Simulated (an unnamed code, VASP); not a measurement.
## One calculation of WC, two programs

The input INCAR:

```
ALGO     = Normal         # electronic algorithm
EDIFF    = 1E-6           # SCF threshold, eV
ENCUT    = 520            # plane-wave cutoff, eV
GGA      = PE             # functional
ISIF     = 2              # what is computed and relaxed
ISMEAR   = 0              # smearing method
LASPH    = T              # aspherical terms in the spheres
LCHARG   = F              # write CHGCAR
LREAL    = F              # projectors in reciprocal space
LWAVE    = F              # write WAVECAR
NBANDS   = 16             # bands
NELM     = 60             # most SCF steps
PREC     = Accurate       # precision mode
SIGMA    = 0.15           # smearing width, eV
```

The input KPOINTS:

```
k-points
0
Gamma
  26 26 26
```

File POSCAR:

```
WC
1.0
    0.0000000000      2.0608791207      2.4730549449
    2.0608791207      0.0000000000      2.4730549449
    2.0608791207      2.0608791207      0.0000000000
W C
1 1
Direct
    0.0000000000      0.0000000000      0.0000000000
    0.5000000000      0.5000000000      0.5000000000
```

Input for the unnamed code:

```yaml
crystal:
  lattice:
    - [0.0, 2.0608791207, 2.4730549449]
    - [2.0608791207, 0.0, 2.4730549449]
    - [2.0608791207, 2.0608791207, 0.0]
  atoms:
    - { symbol: W, position: [0.0, 0.0, 0.0] }
    - { symbol: C, position: [0.5, 0.5, 0.5] }
basis:
  ecutwfc: 420
kpoints:
  mp_grid: { grid: [26, 26, 26] }
hamiltonian:
  xc: pbe
scf:
  occupations: { method: gaussian, width: 0.15 }
output:
  forces: true
  stress: true
  eigenvalues: true
```

Alike in both runs: task single point; functional PBE; k mesh 26 × 26 × 26; occupations gaussian, width 0.15 eV; no spin polarisation.

|  | VASP | unnamed code |
| --- | --- | --- |
| version | VASP 6.6.1 | unnamed code |
| potentials or method | VASP PAW PBE potentials, release 64 (W_sv, C) | scalar-relativistic, plane waves, PAW |
| plane-wave cutoff (eV) | 520 | 420 |
| valence electrons in the cell | 18 | 18 |

```tsv
	VASP	unnamed code	unnamed code less VASP
gap on the k mesh at the Fermi level (eV)	none	none	-
pressure (GPa)	24.9	23.9	-1.01
traceless stress, the component that is largest in VASP (GPa)	-50.36	-49.94	+0.421
```

A gap of «none» marks a metal or a gap that the smearing closes.

Neither program's run includes spin-orbit coupling.

Cost of the runs:

- unnamed code: 30 s of wall time on 1 thread of an Arm Neoverse V1, started by `dft run input.yaml --threads 1 --pin off --max-ram 2560MiB --backend cpu --events-out ev --progress --plain --runs-dir out`.

Each time is that of a single run on a shared host, so it is rough. A time includes anything else that the run computed. The unnamed code was a development build. These times show the scale of the cost.
